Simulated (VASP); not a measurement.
Input of a VASP 6.6.1 run:

The input INCAR:

```
  ALGO = Normal
  EDIFF = 1E-7
  ENCUT = 520
  GGA = PE
  ISIF = 2
  ISMEAR = 0
  LASPH = T
  LCHARG = F
  LREAL = F
  LWAVE = F
  NBANDS = 41
  NELM = 60
  PREC = Accurate
  SIGMA = 0.2
```

The input KPOINTS:

```
k-points
0
Gamma
  6 4 4
```

File POSCAR:

```
Ga2S
1.0
   -3.2450853703      1.8737388479     -0.0068621815
    0.0104962183      0.0000000000     -4.9550990201
   -3.2450853703     -5.6212165436     -0.0068621815
Ga S
4 2
Direct
    0.4999926687      0.3126421356      0.8333308896
    0.9999926687      0.3126421356      0.3333308896
    0.0000073313      0.6873578644      0.6666691104
    0.5000073313      0.6873578644      0.1666691104
    1.0000000000      1.0000000000      1.0000000000
    0.5000000000      0.0000000000      0.5000000000
```

Potentials or basis: VASP PAW PBE potentials, release 64 (Ga_d, S).

The run is started by

```bash
$ cat potpaw_PBE.64/Ga_d/POTCAR potpaw_PBE.64/S/POTCAR > POTCAR
$ mpirun -np 1 vasp_std > vasp.out
```

(1) What does it give for the largest force?

(2) Predict the pressure.

(3) Estimate the band gap on the k mesh.

Answers

(1) 0.023 eV/Å.

(2) 0.1 GPa.

(3) zero (bands 32 and 33 overlap by 1.82 eV).

Run time: the PBE single point behind this (6 atoms in its input) took 3.8 min of wall time on one MPI rank of Intel Xeon Platinum 8259CL (Skylake/Cascade Lake). The host was shared with other jobs.
